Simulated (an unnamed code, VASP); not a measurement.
**GaSb3: VASP beside the unnamed code**

The input INCAR:

```
PREC     = Accurate       # precision mode
ENCUT    = 520            # plane-wave cutoff, eV
EDIFF    = 1E-6           # SCF threshold, eV
ISMEAR   = 0              # smearing method
SIGMA    = 0.15           # smearing width, eV
LREAL    = False          # projectors in reciprocal space
LASPH    = True           # aspherical terms in the spheres
NELM     = 80             # most SCF steps
ALGO     = Normal         # electronic algorithm
ISIF     = 2              # what is computed and relaxed
LWAVE    = False          # write WAVECAR
LCHARG   = False          # write CHGCAR
NBANDS   = 22             # bands
```

The input KPOINTS:

```
Automatic mesh
0
Gamma
  10 10 10
```

POSCAR

```
GaSb3
1.0
   -0.0965263301      3.6220011279      3.3565084452
    3.5254747978      0.0000000000      3.2599821152
    3.6220011279      3.6220011279     -0.0965263301
Ga Sb
1 3
Direct
    0.0000000000      0.0000000000      0.0000000000
    0.2500000000      0.2500000000      0.2500000000
    0.7500000000      0.7500000000      0.7500000000
    0.5000000000      0.5000000000      0.5000000000
```

Input for the unnamed code:

```yaml
crystal:
  lattice:
    - [-0.0965263301, 3.6220011279, 3.3565084452]
    - [3.5254747978, 0.0, 3.2599821152]
    - [3.6220011279, 3.6220011279, -0.0965263301]
  atoms:
    - { symbol: Ga, position: [0.0, 0.0, 0.0] }
    - { symbol: Sb, position: [0.25, 0.25, 0.25] }
    - { symbol: Sb, position: [0.75, 0.75, 0.75] }
    - { symbol: Sb, position: [0.5, 0.5, 0.5] }
basis:
  ecutwfc: 420
kpoints:
  mp_grid: { grid: [10, 10, 10] }
hamiltonian:
  xc: lda
  pseudopotentials: { kind: paw, paw: { folder: soft_1 } }
scf:
  occupations: { method: gaussian, width: 0.15 }
output:
  forces: true
  stress: true
  eigenvalues: true
```

Change from the starting cell: engineering shear strain xz -0.0533, normal strain along z -0.0733.

Alike in both runs: task single point; functional LDA; k mesh 10 × 10 × 10; occupations gaussian, width 0.15 eV; no spin polarisation.

```csv
,VASP,unnamed code
version,VASP 6.6.1,unnamed code
potentials or method,"VASP PAW LDA potentials, release 64 (Ga_d, Sb)","scalar-relativistic, plane waves, PAW"
plane-wave cutoff (eV),520,420
valence electrons in the cell,28,58
```

```tsv
	VASP	unnamed code	unnamed code less VASP
gap on the k mesh at the Fermi level (eV)	none	none	-
pressure (GPa)	7.0	6.7	-0.26
traceless stress, the component that is largest in VASP (GPa)	2.24	2.19	-0.057
rms of the force components (eV/Å)	0.087	0.085	-0.0027
```

The unnamed code warns that its potentials were made for another functional, while VASP's fit it. LDA's correlation is that of Perdew and Zunger in VASP and of Perdew and Wang (1992) in the unnamed code. Atom by atom the forces differ by 0.003 eV/Å (rms over components). A gap of «none» marks a metal or a gap that the smearing closes. VASP's potentials hold 28 valence electrons a cell and the unnamed code's 58, so a difference there can come from the potentials and not from the codes.

Neither program's run includes spin-orbit coupling.

Run times:

- unnamed code: 44 s of wall time on 2 threads of an Arm Neoverse N1, started by `dft run input.yaml --threads 2 --pin off --max-ram 4096MiB --backend cpu --events-out ev --progress --plain --runs-dir out`.

Each run was timed once on a shared host, so it is rough. A time includes anything else that the run computed. The unnamed code was a development build.
